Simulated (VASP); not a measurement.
# Zr2Ge (Cmmm) in VASP: single point with PBE

Aim: the single point of Zr2Ge with PBE.

Everything below comes from runs of VASP 6.6.1. Logs are shortened: lines on timing, memory, paths and dates and some standing lists are left out, and cuts for length are marked.

### 1 The cell of the first run

It takes space group Cmmm (No. 65, orthorhombic). Conventional cell: a = 5.149 Å, b = 8.319 Å, c = 4.489 Å, α = 90.00°, β = 90.00°, γ = 90.00°. Within 2.0 Å of Zr (site symmetry 2mm) lie 1 Zr at 1.51 Å. Ge (site symmetry mmm) has 4 Zr at 2.89 Å within 3.8 Å.

The cell was generated, and may not be a known phase.

### 2 Single point, PBE

INCAR reads:

```
SYSTEM = Zr2Ge
ALGO = All
EDIFF = 1E-6
ENCUT = 620
GGA = PE
GGA_COMPAT = .FALSE.
ISEARCH = 1
ISIF = 2
ISMEAR = 0
KPAR = 4
LASPH = .TRUE.
LCHARG = .FALSE.
LREAL = .FALSE.
LWAVE = .FALSE.
NBANDS = 26
NELM = 300
PREC = Accurate
SIGMA = 0.1
```

KPOINTS reads:

```
k-points
0
G
  4 4 4
  0 0 0
```

POSCAR reads:

```
Zr2Ge
1.0
    2.5743196700     -4.1596085500      0.0000000000
    2.5743196700      4.1596085500      0.0000000000
    0.0000000000      0.0000000000      4.4889883100
Zr Ge
2 1
Direct
    0.6470025500      0.6470025500      0.0000000000
    0.3529974500      0.3529974500      0.0000000000
    0.0000000000      0.0000000000      0.5000000000
```

Potentials or basis: VASP PAW PBE potentials, release 64 (Zr_sv, Ge_d).

On the command line:

```
cat potpaw_PBE.64/Zr_sv/POTCAR potpaw_PBE.64/Ge_d/POTCAR > POTCAR
mpirun -np 4 vasp_std > vasp.out
```

OUTCAR:

```text
SYSTEM = Zr2Ge
   EDIFF = 1E-6
   ENCUT = 620
   GGA = PE
   ISIF = 2
   ISMEAR = 0
   LASPH = .TRUE.
   LREAL = .FALSE.
   NELM = 300
   PREC = Accurate

 ion  position               nearest neighbor table
   1  0.647  0.647  0.000-   2 1.51   3 2.89   3 2.89   2 3.63
   2  0.353  0.353  0.000-   1 1.51   3 2.89   3 2.89   1 3.63
   3  0.000  0.000  0.500-   1 2.89   2 2.89   1 2.89   2 2.89

 -----------------------------------------------------------------------------
|                                                                             |
|           W    W    AA    RRRRR   N    N  II  N    N   GGGG   !!!           |
|           W    W   A  A   R    R  NN   N  II  NN   N  G    G  !!!           |
|           W    W  A    A  R    R  N N  N  II  N N  N  G       !!!           |
|           W WW W  AAAAAA  RRRRR   N  N N  II  N  N N  G  GGG   !            |
|           WW  WW  A    A  R   R   N   NN  II  N   NN  G    G                |
|           W    W  A    A  R    R  N    N  II  N    N   GGGG   !!!           |
|                                                                             |
|     The distance between some ions is very small. Please check the          |
|     nearest-neighbor list in the OUTCAR file.                               |
|     I HOPE YOU KNOW WHAT YOU ARE DOING!                                     |
|                                                                             |
 -----------------------------------------------------------------------------

  LATTYP: Found a base centered orthorhombic cell.
 ALAT       =     5.1486393400
 B/A-ratio  =     1.6158088673
 C/A-ratio  =     0.8718785709

  Lattice vectors:

 A1 = (   2.5743196700,  -4.1596085500,   0.0000000000)
 A2 = (   2.5743196700,   4.1596085500,   0.0000000000)
 A3 = (   0.0000000000,   0.0000000000,   4.4889883100)

Analysis of symmetry for initial positions (statically):
=====================================================================
 Subroutine PRICEL returns:
 Original cell was already a primitive cell.

 Routine SETGRP: Setting up the symmetry group for a
 base centered orthorhombic supercell.

 Subroutine GETGRP returns: Found  8 space group operations
 (whereof  8 operations were pure point group operations)
 out of a pool of  8 trial point group operations.

The static configuration has the point symmetry D_2h.

Analysis of symmetry for dynamics (positions and initial velocities):
=====================================================================
 Subroutine PRICEL returns:
 Original cell was already a primitive cell.

 Routine SETGRP: Setting up the symmetry group for a
 base centered orthorhombic supercell.

 Subroutine GETGRP returns: Found  8 space group operations
 (whereof  8 operations were pure point group operations)
 out of a pool of  8 trial point group operations.

The dynamic configuration has the point symmetry D_2h.

 Subroutine INISYM returns: Found  8 space group operations
 (whereof  8 operations are pure point group operations),
 and found     1 'primitive' translations

----------------------------------------------------------------------------------------

                                     Primitive cell

  volume of cell :      96.1376

  direct lattice vectors                    reciprocal lattice vectors
     2.574319670 -4.159608550  0.000000000     0.194226073 -0.120203619  0.000000000
     2.574319670  4.159608550  0.000000000     0.194226073  0.120203619  0.000000000
     0.000000000  0.000000000  4.488988310     0.000000000  0.000000000  0.222767343

  length of vectors
     4.891775246  4.891775246  4.488988310     0.228413391  0.228413391  0.222767343

  position of ions in fractional coordinates (direct lattice)
     0.647002550  0.647002550  0.000000000
     0.352997450  0.352997450  0.000000000
     0.000000000  0.000000000  0.500000000

  ion indices of the primitive-cell ions
   primitive index   ion index
                 1           1
                 2           2
                 3           3

----------------------------------------------------------------------------------------

 KPOINTS: k-points

Automatic generation of k-mesh.
 Grid dimensions read from file:
 generate k-points for:    4    4    4

 Generating k-lattice:

  Cartesian coordinates                     Fractional coordinates (reciprocal lattice)
     0.048556518 -0.030050905  0.000000000     0.250000000 -0.000000000  0.000000000
     0.048556518  0.030050905  0.000000000    -0.000000000  0.250000000  0.000000000
     0.000000000  0.000000000  0.055691836     0.000000000  0.000000000  0.250000000

  Length of vectors
     0.057103348  0.057103348  0.055691836

  Shift w.r.t. Gamma in fractional coordinates (k-lattice)
     0.000000000  0.000000000  0.000000000

 Subroutine IBZKPT returns following result:
 ===========================================

 Found     21 irreducible k-points:

 Following reciprocal coordinates:
            Coordinates               Weight
  0.000000  0.000000  0.000000      1.000000
  0.250000  0.000000  0.000000      4.000000
  0.500000  0.000000  0.000000      2.000000
  0.250000  0.250000  0.000000      2.000000
  0.500000  0.250000  0.000000      4.000000
 -0.250000  0.250000  0.000000      2.000000
[... 13 lines left out ...]
 -0.250000  0.250000  0.500000      2.000000
  0.500000  0.500000  0.500000      1.000000
   k-points           NKPTS =     21   k-points in BZ     NKDIM =     21   number of bands    NBANDS=     26
   number of dos      NEDOS =    301   number of ions     NIONS =      3
   total plane-waves  NPLWV =  57600
   dimension x,y,z NGX =    40 NGY =   40 NGZ =   36
   dimension x,y,z NGXF=    80 NGYF=   80 NGZF=   72
   ions per type =               2   1
   NGX,Y,Z   is equivalent  to a cutoff of  13.59, 13.59, 13.33 a.u.
   NGXF,Y,Z  is equivalent  to a cutoff of  27.19, 27.19, 26.66 a.u.
 SYSTEM =  Zr2Ge
   PREC   = accura    normal or accurate (medium, high low for compatibility)
   ISTART =      0    job   : 0-new  1-cont  2-samecut
   ICHARG =      2    charge: 1-file 2-atom 10-const
   ISPIN  =      1    spin polarized calculation?
   LNONCOLLINEAR =      F non collinear calculations
   LSORBIT =      F    spin-orbit coupling
   LASPH  =      T    aspherical Exc in radial PAW
   ENCUT  =  620.0 eV  45.57 Ry    6.75 a.u.   9.93  9.93  9.11*2*pi/ulx,y,z
   NELM   =    300;   NELMIN=  2; NELMDL= -5     # of ELM steps
   EDIFF  = 0.1E-05   stopping-criterion for ELM
   LREAL  =      F    real-space projection
   EDIFFG = 0.1E-04   stopping-criterion for IOM
   NSW    =      0    number of steps for IOM
   IBRION =     -1    ionic relax: 0-MD 1-quasi-New 2-CG
   NFREE  =      0    steps in history (QN), initial steepest desc. (CG)
   ISIF   =      2    stress and relaxation
   ISYM   =      2    0-nonsym 1-usesym 2-fastsym
   POTIM  = 0.5000    time-step for ionic-motion
   TEBEG  =    0.0;   TEEND  =   0.0 temperature during run
   PSTRESS=    0.0 pullay stress
   NELECT =      38.0000    total number of electrons
   NUPDOWN=      -1.0000    fix difference up-down
   EMIN   =  10.00;   EMAX   =-10.00  energy-range for DOS
   EFERMI =   0.00;   METHOD = LEGACY
   ISMEAR =     0;   SIGMA  =   0.10  broadening in eV -4-tet -1-fermi 0-gaus
   EFERMI_NEDOS =   21; number of points for ismear=-14 and -15
   IALGO  =     58    algorithm
   IMIX   =      4    mixing-type and parameters
     AMIX     =   0.40;   BMIX     =  1.00
     AMIX_MAG =   1.60;   BMIX_MAG =  1.00
  volume/ion in A,a.u.               =      32.05       216.26
  Fermi-wavevector in a.u.,A,eV,Ry     =   1.201448  2.270407 19.639693  1.443477
  Thomas-Fermi vector in A             =   2.337256
   LORBIT       =      0    0 simple, 1 ext, 2 COOP (PROOUT), +10 PAW based schemes
   GGA     = PE    functional components
   LHFCALC =     F    Hartree Fock is set to
   AEXX    =    0.0000 exact exchange contribution
   IVDW    =     0    specifies the selected vdW correction
   LEPSILON=     F    determine dielectric tensor
   LRPA    =     F    only Hartree local field effects (RPA)
 non-spin polarized calculation
 Gauss-broadening in eV      SIGMA  =   0.10
  energy-cutoff  :      620.00
  volume of cell :       96.14
 maximum number of plane-waves:      3400
   NGX = 19   NGY = 19   NGZ = 19

 number of electron      38.0000003 magnetization

 Free energy of the ion-electron system (eV)
  ---------------------------------------------------
  ext. energy  EPLUGINS =         0.00000000
  ---------------------------------------------------
  free energy    TOTEN  =         6.18582957 eV

  energy without entropy =        6.21092646  energy(sigma->0) =        6.19837801

 E-fermi :   3.3651     XC(G=0):  -8.6384

 val. band max:        3.3393379237   @ k =   0.2500   0.2500   0.2500
 cond. band min:       3.3748847684   @ k =   0.0000   0.0000   0.2500
 fundamental gap:      0.0355468447
 Fermi energy:         3.3650757360

 k-point     1 :       0.0000    0.0000    0.0000
  band No.  band energies     occupation
      1     -51.6060      2.00000
      2     -40.1429      2.00000
      3     -28.3060      2.00000
      4     -25.4905      2.00000
      5     -25.2598      2.00000
      6     -21.0499      2.00000
[... 18 lines left out ...]
     25       9.0608      0.00000
     26       9.5178      0.00000

 k-point     2 :       0.2500    0.0000    0.0000
  band No.  band energies     occupation
      1     -51.6057      2.00000
      2     -40.1476      2.00000
      3     -28.2801      2.00000
      4     -25.4895      2.00000
      5     -25.2619      2.00000
      6     -21.0506      2.00000
[... 18 lines left out ...]
     25       8.7416      0.00000
     26      10.1866      0.00000

 k-point     3 :       0.5000    0.0000    0.0000
  band No.  band energies     occupation
      1     -51.6054      2.00000
      2     -40.1523      2.00000
      3     -28.2539      2.00000
      4     -25.4885      2.00000
      5     -25.2639      2.00000
      6     -21.0514      2.00000
[... 485 lines left out ...]
 k-point    20 :      -0.2500    0.2500    0.5000
  band No.  band energies     occupation
      1     -51.6058      2.00000
      2     -40.1430      2.00000
      3     -28.3013      2.00000
      4     -25.5060      2.00000
      5     -25.2660      2.00000
      6     -21.0496      2.00000
[... 18 lines left out ...]
     25       8.5113      0.00000
     26       8.6701      0.00000

 k-point    21 :       0.5000    0.5000    0.5000
  band No.  band energies     occupation
      1     -51.6057      2.00000
      2     -40.1435      2.00000
      3     -28.2999      2.00000
      4     -25.5053      2.00000
      5     -25.2731      2.00000
      6     -21.0495      2.00000
[... 18 lines left out ...]
     25       7.9930      0.00000
     26       9.0930      0.00000

------------------------ aborting loop because EDIFF is reached ----------------------------------------

  FORCE on cell =-STRESS in cart. coord.  units (eV):
  Direction    XX          YY          ZZ          XY          YZ          ZX
  --------------------------------------------------------------------------------------
  -------------------------------------------------------------------------------------
  Total      165.7489270     -2.7155191     -3.4371693     -0.0000000      0.0000000      0.0000000
  in kB     2762.2812818    -45.2553613    -57.2819908     -0.0000000      0.0000000      0.0000000
  external PRESSURE =     886.5813099 kB  Pullay stress =       0.0000000 kB

 VOLUME and BASIS-vectors are now :
 -----------------------------------------------------------------------------
  energy-cutoff  :      620.00
  volume of cell :       96.14
      direct lattice vectors                 reciprocal lattice vectors
     2.574319670 -4.159608550  0.000000000     0.194226073 -0.120203619  0.000000000
     2.574319670  4.159608550  0.000000000     0.194226073  0.120203619  0.000000000
     0.000000000  0.000000000  4.488988310     0.000000000  0.000000000  0.222767343

 POSITION                                       TOTAL-FORCE (eV/Angst)
 -----------------------------------------------------------------------------------
      3.33118      0.00000      0.00000       110.845878      0.000000      0.000000
      1.81746      0.00000      0.00000      -110.845878      0.000000      0.000000
      0.00000      0.00000      2.24449        -0.000000      0.000000      0.000000
 -----------------------------------------------------------------------------------
    total drift:                                0.000000      0.000000      0.000000

  FREE ENERGIE OF THE ION-ELECTRON SYSTEM (eV)
  ---------------------------------------------------
  free  energy   TOTEN  =         6.1858295674 eV

  energy  without entropy=        6.2109254147  energy(sigma->0) =        6.19837749
```

Run time: 56 s. Hardware: 4 MPI ranks of Intel Xeon Platinum 8488C (Sapphire Rapids), shared host; peak memory 0.3 GiB.

Results:

| Quantity | Value |
| --- | --- |
| Free energy | 6.1858 eV |
| Pressure | 88.7 GPa |
| Largest force | 110.846 eV/Å |
| Band gap on the k mesh | zero (bands 19 and 20 overlap by 0.46 eV) |

Forces on the atoms (eV/Å):
```
Zr   110.846    0.000    0.000
Zr  -110.846    0.000    0.000
Ge     0.000    0.000    0.000
```

Levels at points of the mesh, in eV from the Fermi level:
```
           k point  band 15  band 16  band 17  band 18  band 19  band 20  band 21  band 22  band 23  band 24
(0.00, 0.00, 0.00)    -2.67    -2.45    -1.51    -0.86    -0.24     0.42     1.90     3.23     3.70     5.07
(0.50, 0.00, 0.00)    -3.37    -1.01    -0.98    -0.60     0.02     0.47     0.54     2.17     2.78     5.06
(0.50, 0.50, 0.00)    -2.61    -2.39    -2.32    -0.67    -0.08     0.29     0.55     3.65     4.62     4.76
(0.00, 0.00, 0.50)    -2.06    -1.54    -1.12    -0.37    -0.31    -0.03     0.56     1.89     3.30     4.31
(0.50, 0.00, 0.50)    -2.27    -1.45    -1.07    -0.55    -0.35    -0.13     0.31     1.13     3.85     4.18
(0.50, 0.50, 0.50)    -1.98    -1.93    -1.37    -0.75    -0.16     0.15     1.08     2.21     2.76     3.59
```

Caveat: atoms lie so close that the PAW spheres overlap strongly, which falsifies energies and pressures; the stress differs along the axes, from -6 to 276 GPa; forces of over 1 eV/Å act on the atoms, so gaps and moduli don't describe the material at rest.

The gap in the log of VASP goes by the Fermi energy; the results here count the filled bands.